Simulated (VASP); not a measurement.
Here is a VASP 6.6.1 calculation.

The input INCAR:

```
SYSTEM = Ge
PREC = Accurate ; ENCUT = 500
EDIFF = 1E-6 ; ISMEAR = 0
SIGMA = 0.01 ; LREAL = .False.
LASPH = .True. ; NELM = 120
ALGO = Normal ; ISIF = 2
LWAVE = .False. ; LCHARG = .True.
GGA = PE ; LELF = .True.
LVHAR = .True. ; NBANDS = 21
GGA_COMPAT = .False.
```

KPOINTS

```
Automatic mesh
0
Gamma
  6 6 6
  0 0 0
```

Contents of POSCAR:

```
Ge
1.0
    0.0000000000      2.7802990401      2.7802990401
    2.7802990401      0.0000000000      2.7802990401
    2.7802990401      2.7802990401      0.0000000000
Ge
2
Direct
    0.0000000000      0.0000000000      0.0000000000
    0.2500000000      0.2500000000      0.2500000000
```

Potentials or basis: VASP PAW PBE potentials, release 64 (Ge_d).

Launch:

```console
$ cat potpaw_PBE.64/Ge_d/POTCAR > POTCAR
$ mpirun -np 1 vasp_std > vasp.out
```

(1) What does it give for the band gap on the k mesh?

(2) Predict the pressure.

Answers

(1) 0.35 eV (least direct gap 0.52 eV).

(2) 7.8 GPa.

Caveat: the cell stands under pressure.

Timing: the PBE single point behind this (2 atoms in its input) took 15 s on one MPI rank of AMD EPYC (Zen 3). The host was shared with other jobs, which can slow a run.
